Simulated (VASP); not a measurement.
# P (Pm-3m) in VASP: notebook

P is run at these levels: PBE; tasks: single point.

Program: VASP 6.6.1. These are calculated values, not measurements. Logs are shortened: lines on timing, memory, paths and dates and some standing lists are left out, and cuts for length are marked.

## 1. The cell of the first run

Symmetry: Pm-3m, No. 221, cubic system. The conventional cell has a = 2.395 Å, b = 2.395 Å, c = 2.395 Å, α = 90.00°, β = 90.00°, γ = 90.00°. P (site symmetry m-3m) has 6 P at 2.39 Å within 3.2 Å.

This isn't the form of P at room conditions, which is orthorhombic.

## 2. Single point, PBE (13.73 Å³/atom)

Contents of INCAR:

```
PREC = Accurate ; ENCUT = 520
EDIFF = 1E-6 ; ISMEAR = 0
SIGMA = 0.1 ; LREAL = F
LASPH = T ; NELM = 60
ALGO = Normal ; ISIF = 2
LWAVE = F ; LCHARG = F
GGA = PE ; NBANDS = 8
```

Contents of KPOINTS:

```
Automatic mesh
0
Gamma
  22 22 22
```

Contents of POSCAR:

```
P
1.0
    2.3945598831      0.0000000000      0.0000000000
    0.0000000000      2.3945598831      0.0000000000
    0.0000000000      0.0000000000      2.3945598831
P
1
Direct
    0.0000000000      0.0000000000      0.0000000000
```

Potentials or basis: VASP PAW PBE potentials, release 64 (P).

On the command line:

```
> cat potpaw_PBE.64/P/POTCAR > POTCAR
> mpirun -np 1 vasp_std > vasp.out
```

OUTCAR:

```text
PREC = Accurate
   ENCUT = 520
   EDIFF = 1E-6
   ISMEAR = 0
   LREAL = F
   LASPH = T
   NELM = 60
   ISIF = 2
   GGA = PE

 ion  position               nearest neighbor table
   1  0.000  0.000  0.000-

  LATTYP: Found a simple cubic cell.
 ALAT       =     2.3945598831

  Lattice vectors:

 A1 = (   2.3945598831,   0.0000000000,   0.0000000000)
 A2 = (   0.0000000000,   2.3945598831,   0.0000000000)
 A3 = (   0.0000000000,   0.0000000000,   2.3945598831)

Analysis of symmetry for initial positions (statically):
=====================================================================
 Subroutine PRICEL returns:
 Original cell was already a primitive cell.

 Routine SETGRP: Setting up the symmetry group for a
 simple cubic supercell.

 Subroutine GETGRP returns: Found 48 space group operations
 (whereof 48 operations were pure point group operations)
 out of a pool of 48 trial point group operations.

The static configuration has the point symmetry O_h .

Analysis of symmetry for dynamics (positions and initial velocities):
=====================================================================
 Subroutine PRICEL returns:
 Original cell was already a primitive cell.

 Routine SETGRP: Setting up the symmetry group for a
 simple cubic supercell.

 Subroutine GETGRP returns: Found 48 space group operations
 (whereof 48 operations were pure point group operations)
 out of a pool of 48 trial point group operations.

The dynamic configuration has the point symmetry O_h .

 Subroutine INISYM returns: Found 48 space group operations
 (whereof 48 operations are pure point group operations),
 and found     1 'primitive' translations

----------------------------------------------------------------------------------------

                                     Primitive cell

  volume of cell :      13.7302

  direct lattice vectors                    reciprocal lattice vectors
     2.394559883  0.000000000  0.000000000     0.417613277  0.000000000  0.000000000
     0.000000000  2.394559883  0.000000000     0.000000000  0.417613277  0.000000000
     0.000000000  0.000000000  2.394559883     0.000000000  0.000000000  0.417613277

  length of vectors
     2.394559883  2.394559883  2.394559883     0.417613277  0.417613277  0.417613277

  position of ions in fractional coordinates (direct lattice)
     0.000000000  0.000000000  0.000000000

  ion indices of the primitive-cell ions
   primitive index   ion index
                 1           1

----------------------------------------------------------------------------------------

 KPOINTS: Automatic mesh

Automatic generation of k-mesh.
 Grid dimensions read from file:
 generate k-points for:   22   22   22

 Generating k-lattice:

  Cartesian coordinates                     Fractional coordinates (reciprocal lattice)
     0.018982422  0.000000000  0.000000000     0.045454545  0.000000000  0.000000000
     0.000000000  0.018982422  0.000000000     0.000000000  0.045454545  0.000000000
     0.000000000  0.000000000  0.018982422     0.000000000  0.000000000  0.045454545

  Length of vectors
     0.018982422  0.018982422  0.018982422

  Shift w.r.t. Gamma in fractional coordinates (k-lattice)
     0.000000000  0.000000000  0.000000000

 Subroutine IBZKPT returns following result:
 ===========================================

 Found    364 irreducible k-points:

 Following reciprocal coordinates:
            Coordinates               Weight
  0.000000  0.000000  0.000000      1.000000
  0.045455  0.000000  0.000000      6.000000
  0.090909  0.000000  0.000000      6.000000
  0.136364  0.000000  0.000000      6.000000
  0.181818  0.000000  0.000000      6.000000
  0.227273  0.000000  0.000000      6.000000
[... 16 lines left out ...]
  0.500000  0.045455  0.000000     12.000000
  0.090909  0.090909  0.000000     12.000000
 [... further k-points ...]
   k-points           NKPTS =    364   k-points in BZ     NKDIM =    364   number of bands    NBANDS=      8
   number of dos      NEDOS =    301   number of ions     NIONS =      1
   total plane-waves  NPLWV =   5832
   dimension x,y,z NGX =    18 NGY =   18 NGZ =   18
   dimension x,y,z NGXF=    36 NGYF=   36 NGZF=   36
   ions per type =               1
   NGX,Y,Z   is equivalent  to a cutoff of  12.50, 12.50, 12.50 a.u.
   NGXF,Y,Z  is equivalent  to a cutoff of  24.99, 24.99, 24.99 a.u.
 SYSTEM =  unknown system
   PREC   = accura    normal or accurate (medium, high low for compatibility)
   ISTART =      0    job   : 0-new  1-cont  2-samecut
   ICHARG =      2    charge: 1-file 2-atom 10-const
   ISPIN  =      1    spin polarized calculation?
   LNONCOLLINEAR =      F non collinear calculations
   LSORBIT =      F    spin-orbit coupling
   LASPH  =      T    aspherical Exc in radial PAW
   ENCUT  =  520.0 eV  38.22 Ry    6.18 a.u.   4.45  4.45  4.45*2*pi/ulx,y,z
   NELM   =     60;   NELMIN=  2; NELMDL= -5     # of ELM steps
   EDIFF  = 0.1E-05   stopping-criterion for ELM
   LREAL  =      F    real-space projection
   EDIFFG = 0.1E-04   stopping-criterion for IOM
   NSW    =      0    number of steps for IOM
   IBRION =     -1    ionic relax: 0-MD 1-quasi-New 2-CG
   NFREE  =      0    steps in history (QN), initial steepest desc. (CG)
   ISIF   =      2    stress and relaxation
   ISYM   =      2    0-nonsym 1-usesym 2-fastsym
   POTIM  = 0.5000    time-step for ionic-motion
   TEBEG  =    0.0;   TEEND  =   0.0 temperature during run
   PSTRESS=    0.0 pullay stress
   NELECT =       5.0000    total number of electrons
   NUPDOWN=      -1.0000    fix difference up-down
   EMIN   =  10.00;   EMAX   =-10.00  energy-range for DOS
   EFERMI =   0.00;   METHOD = LEGACY
   ISMEAR =     0;   SIGMA  =   0.10  broadening in eV -4-tet -1-fermi 0-gaus
   EFERMI_NEDOS =   21; number of points for ismear=-14 and -15
   IALGO  =     38    algorithm
   IMIX   =      4    mixing-type and parameters
     AMIX     =   0.40;   BMIX     =  1.00
     AMIX_MAG =   1.60;   BMIX_MAG =  1.00
  volume/ion in A,a.u.               =      13.73        92.66
  Fermi-wavevector in a.u.,A,eV,Ry     =   1.169066  2.209215 18.595299  1.366716
  Thomas-Fermi vector in A             =   2.305544
   LORBIT       =      0    0 simple, 1 ext, 2 COOP (PROOUT), +10 PAW based schemes
   GGA     = PE    functional components
   LHFCALC =     F    Hartree Fock is set to
   AEXX    =    0.0000 exact exchange contribution
   IVDW    =     0    specifies the selected vdW correction
   LEPSILON=     F    determine dielectric tensor
   LRPA    =     F    only Hartree local field effects (RPA)
 non-spin polarized calculation
 Gauss-broadening in eV      SIGMA  =   0.10
  energy-cutoff  :      520.00
  volume of cell :       13.73
 maximum number of plane-waves:       383
 NGX is ok and might be reduce to    18

 number of electron       4.9999998 magnetization

 Free energy of the ion-electron system (eV)
  ---------------------------------------------------
  ext. energy  EPLUGINS =         0.00000000
  ---------------------------------------------------
  free energy    TOTEN  =        -5.25542083 eV

  energy without entropy =       -5.25413176  energy(sigma->0) =       -5.25477630

 E-fermi :  10.4897     XC(G=0): -11.5394

 val. band max:       10.4636747436   @ k =   0.5000   0.2727   0.0909
 cond. band min:      10.5087840496   @ k =   0.3182   0.2273   0.1364
 fundamental gap:      0.0451093060
 Fermi energy:        10.4897491385

 k-point     1 :       0.0000    0.0000    0.0000
  band No.  band energies     occupation
      1      -6.6136      2.00000
      2      15.8484      0.00000
      3      15.8484      0.00000
      4      15.8484      0.00000
      5      17.2197      0.00000
      6      17.2197      0.00000
      7      25.5022      0.00000
      8      35.7213      0.00000

 k-point     2 :       0.0455    0.0000    0.0000
  band No.  band energies     occupation
      1      -6.5642      2.00000
      2      14.6546      0.00000
      3      15.8878      0.00000
      4      15.8878      0.00000
      5      17.2591      0.00000
      6      18.3563      0.00000
      7      25.6679      0.00000
      8      35.3284      0.00000

 k-point     3 :       0.0909    0.0000    0.0000
  band No.  band energies     occupation
      1      -6.4160      2.00000
      2      12.9656      0.00000
      3      16.0055      0.00000
      4      16.0055      0.00000
      5      17.3764      0.00000
      6      19.8505      0.00000
      7      26.1826      0.00000
      8      34.3375      0.00000

 k-point     4 :       0.1364    0.0000    0.0000
  band No.  band energies     occupation
      1      -6.1699      2.00000
      2      11.2649      0.00000
      3      16.1998      0.00000
      4      16.1998      0.00000
      5      17.5683      0.00000
      6      21.1734      0.00000
      7      27.0721      0.00000
      8      33.0560      0.00000

 k-point     5 :       0.1818    0.0000    0.0000
  band No.  band energies     occupation
      1      -5.8275      2.00000
      2       9.6047      2.00000
      3      16.4673      0.00000
      4      16.4673      0.00000
      5      17.8287      0.00000
      6      22.2706      0.00000
      7      28.2923      0.00000
      8      31.6793      0.00000
[... 177 lines left out ...]
 k-point    22 :       0.4545    0.0455    0.0000
  band No.  band energies     occupation
      1      -2.2180      2.00000
      2       1.7376      2.00000
      3      17.7300      0.00000
      4      18.8441      0.00000
      5      20.7935      0.00000
      6      24.3344      0.00000
      7      25.3564      0.00000
      8      27.8568      0.00000

 k-point    23 :       0.5000    0.0455    0.0000
  band No.  band energies     occupation
      1      -1.9336      2.00000
      2       1.3610      2.00000
      3      17.8433      0.00000
      4      18.9615      0.00000
      5      20.8898      0.00000
      6      24.1394      0.00000
      7      25.1509      0.00000
      8      28.3164      0.00000

 k-point    24 :       0.0909    0.0909    0.0000
  band No.  band energies     occupation
      1      -6.2184      2.00000
      2      12.6717      0.00000
      3      13.7200      0.00000
      4      16.1622      0.00000
      5      18.9015      0.00000
      6      21.0975      0.00000
      7      26.6821      0.00000
      8      32.8500      0.00000

 [... further k-points ...]

------------------------ aborting loop because EDIFF is reached ----------------------------------------

  FORCE on cell =-STRESS in cart. coord.  units (eV):
  Direction    XX          YY          ZZ          XY          YZ          ZX
  --------------------------------------------------------------------------------------
  -------------------------------------------------------------------------------------
  Total        0.6815561      0.6815561      0.6815561      0.0000000      0.0000000     -0.0000000
  in kB       79.5307542     79.5307542     79.5307542      0.0000000      0.0000000     -0.0000000
  external PRESSURE =      79.5307542 kB  Pullay stress =       0.0000000 kB

 VOLUME and BASIS-vectors are now :
 -----------------------------------------------------------------------------
  energy-cutoff  :      520.00
  volume of cell :       13.73
      direct lattice vectors                 reciprocal lattice vectors
     2.394559883  0.000000000  0.000000000     0.417613277  0.000000000  0.000000000
     0.000000000  2.394559883  0.000000000     0.000000000  0.417613277  0.000000000
     0.000000000  0.000000000  2.394559883     0.000000000  0.000000000  0.417613277

 POSITION                                       TOTAL-FORCE (eV/Angst)
 -----------------------------------------------------------------------------------
      0.00000      0.00000      0.00000         0.000000      0.000000      0.000000
 -----------------------------------------------------------------------------------
    total drift:                               -0.000000     -0.000000      0.000000

  FREE ENERGIE OF THE ION-ELECTRON SYSTEM (eV)
  ---------------------------------------------------
  free  energy   TOTEN  =        -5.2554208283 eV

  energy  without entropy=       -5.2541317635  energy(sigma->0) =       -5.25477630
```

Wall time 10 s (1 thread of AMD EPYC 9R45 (Zen 5), shared host); peak memory 0.11 GiB.

What came out:

| Item | Value |
| --- | --- |
| Free energy | -5.2554 eV |
| Pressure | 8.0 GPa |
| Band gap on the k mesh | zero (an odd number of electrons rules out a gap without spin polarisation) |

Levels at points of the mesh, in eV from the Fermi level:
| k point | band 1 | band 2 | band 3 | band 4 | band 5 | band 6 | band 7 |
| --- | --- | --- | --- | --- | --- | --- | --- |
| (0.00, 0.00, 0.00) | -17.10 | 5.36 | 5.36 | 5.36 | 6.73 | 6.73 | 15.01 |
| (0.50, 0.00, 0.00) | -12.47 | -9.17 | 8.43 | 8.43 | 9.42 | 14.62 | 14.62 |
| (0.50, 0.50, 0.00) | -7.41 | -5.55 | -5.55 | 0.64 | 11.31 | 17.29 | 17.29 |
| (0.50, 0.50, 0.50) | -2.24 | -2.24 | -2.24 | -0.95 | 4.49 | 4.49 | 4.49 |

Caveat: the cell stands under pressure; an odd number of electrons without spin polarisation forces a metal; a magnetic or distorted state may lie lower.

## 3. Single point, PBE (14.17 Å³/atom)

This run uses another cell than the first one, of 14.17 Å³/atom.

Contents of INCAR:

```
SYSTEM = P
  PREC = Accurate
  ENCUT = 520
  EDIFF = 1E-6
  ISMEAR = 0
  SIGMA = 0.1
  LREAL = .FALSE.
  LASPH = .TRUE.
  NELM = 80
  ALGO = Normal
  ISIF = 2
  LWAVE = .FALSE.
  LCHARG = .FALSE.
  GGA = PE
  NBANDS = 8
```

Contents of KPOINTS:

```
Automatic mesh
0
G
  22 22 22
  0 0 0
```

Contents of POSCAR:

```
P
1.0
    2.4197676290      0.0000000000      0.0000000000
    0.0000000000      2.4197676290      0.0000000000
    0.0000000000      0.0000000000      2.4197676290
P
1
Direct
    0.0000000000      0.0000000000      0.0000000000
```

Potentials or basis: VASP PAW PBE potentials, release 64 (P).

On the command line:

```
> cat potpaw_PBE.64/P/POTCAR > POTCAR
> mpirun -np 1 vasp_std > vasp.out
```

Run time: 10 s. Hardware: 1 thread of AMD EPYC 9R45 (Zen 5), shared host; peak memory 0.11 GiB.

Results (log left out):

```yaml
Free_energy: -5.2712 eV
Pressure: 3.6 GPa
Band_gap_on_the_k_mesh: zero (an odd number of electrons rules out a gap without spin polarisation)
```

Levels at points of the mesh, in eV from the Fermi level:
| k point | band 1 | band 2 | band 3 | band 4 | band 5 | band 6 | band 7 | band 8 |
| --- | --- | --- | --- | --- | --- | --- | --- | --- |
| (0.00, 0.00, 0.00) | -16.75 | 5.20 | 5.20 | 5.20 | 6.79 | 6.79 | 14.64 | 24.82 |
| (0.50, 0.00, 0.00) | -12.29 | -8.88 | 8.13 | 8.13 | 9.41 | 14.51 | 14.51 | 16.99 |
| (0.50, 0.50, 0.00) | -7.43 | -5.38 | -5.38 | 0.85 | 10.86 | 17.10 | 17.10 | 17.48 |
| (0.50, 0.50, 0.50) | -2.19 | -2.19 | -2.19 | -1.31 | 4.62 | 4.62 | 4.62 | 11.01 |

Caveat: the cell stands under pressure; an odd number of electrons without spin polarisation forces a metal; a magnetic or distorted state may lie lower.

The gap in the log of VASP goes by the Fermi energy; the results here count the filled bands.